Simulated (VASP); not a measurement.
Here is a VASP 6.6.1 calculation.

File INCAR:

```
ALGO = Normal
EDIFF = 1E-6
ENCUT = 500
GGA_COMPAT = F
ISIF = 2
ISMEAR = -1
LASPH = T
LCHARG = F
LREAL = F
LWAVE = F
NBANDS = 16
NELM = 120
PREC = Accurate
SIGMA = 0.08
```

Contents of KPOINTS:

```
k-points
0
Gamma
  16 16 16
```

Contents of POSCAR:

```
ZnS
1.0
    0.0000000000      2.3796583930      2.3796583930
    2.3796583930      0.0000000000      2.3796583930
    2.3796583930      2.3796583930      0.0000000000
Zn S
1 1
Direct
    0.0000000000      0.0000000000      0.0000000000
    0.5000000000      0.5000000000      0.5000000000
```

Potentials or basis: VASP PAW LDA potentials, release 64 (Zn, S).

Run with:

```sh
$ cat potpaw_LDA.64/Zn/POTCAR potpaw_LDA.64/S/POTCAR > POTCAR
$ mpirun -np 1 vasp_std > vasp.out
```

**Question.** What does it give for the band gap on the k mesh?

**Answer.** Zero (bands 9 and 10 overlap by 0.58 eV).

**Question.** Predict the pressure.

**Answer.** 18.9 GPa.

Caveat: the cell stands under pressure; semilocal functionals underestimate gaps, and a narrow one can read as zero.

Run time: the LDA single point behind this (2 atoms in its input) needed 1.8 min (wall time) on one MPI rank of Intel Xeon 8259CL. The host was shared with other jobs.
